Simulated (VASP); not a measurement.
Input of a VASP 6.6.1 run:

File INCAR:

```
PREC     = Accurate       # precision mode
ENCUT    = 520            # plane-wave cutoff, eV
EDIFF    = 1E-6           # SCF threshold, eV
ISMEAR   = 0              # smearing method
SIGMA    = 0.15           # smearing width, eV
LREAL    = False          # projectors in reciprocal space
LASPH    = True           # aspherical terms in the spheres
NELM     = 100            # most SCF steps
ALGO     = Fast           # electronic algorithm
ISIF     = 2              # what is computed and relaxed
LWAVE    = False          # write WAVECAR
LCHARG   = True           # write CHGCAR
LVHAR    = True         
NBANDS   = 70             # bands
KPAR     = 4
```

File KPOINTS:

```
regular mesh
0
Gamma
  17 17 3
```

POSCAR

```
Rh
1.0
   -2.6572578341      0.0000000000      0.0000000000
   -1.3286289171     -2.3012527888      0.0000000000
   -0.6643144585     -0.3835421315     17.3337628740
Rh
8
Direct
    0.9062500000      0.9062500000      0.5625000000
    0.9895833333      0.9895833333      0.0625000000
    0.2187500000      0.2187500000      0.6875000000
    0.3020833333      0.3020833333      0.1875000000
    0.8645833333      0.8645833333      0.8125000000
    0.9479166667      0.9479166667      0.3125000000
    0.5104166667      0.5104166667      0.9375000000
    0.5937500000      0.5937500000      0.4375000000
```

Potentials or basis: VASP PAW LDA potentials, release 64 (Rh_pv).

The run is started by

```sh
$ cat potpaw_LDA.64/Rh_pv/POTCAR > POTCAR
$ mpirun -np 4 vasp_std > vasp.out
```

**Question.** What does it give for the pressure?

**Answer.** 1.8 GPa.

**Question.** What does it give for the band gap on the k mesh?

**Answer.** Zero (bands 60 and 61 overlap by 2.03 eV).

**Question.** What does it give for the largest force?

**Answer.** 0.802 eV/Å.

Forces on the atoms (eV/Å):
```
Rh   0.016  0.009  0.009
Rh  -0.110 -0.063  0.689
Rh   0.038  0.022 -0.013
Rh   0.106  0.061  0.114
Rh   0.076  0.044  0.052
Rh  -0.009 -0.005 -0.055
Rh  -0.127 -0.073 -0.788
Rh   0.011  0.006 -0.008
```

Caveat: the cell differs from its parent crystal (the part above a cut slid along it).

Time and hardware: the LDA single point behind this (8 atoms in its input) needed 25 min of wall time on 4 MPI ranks of virtual AMD Turin. The host was shared with other jobs.
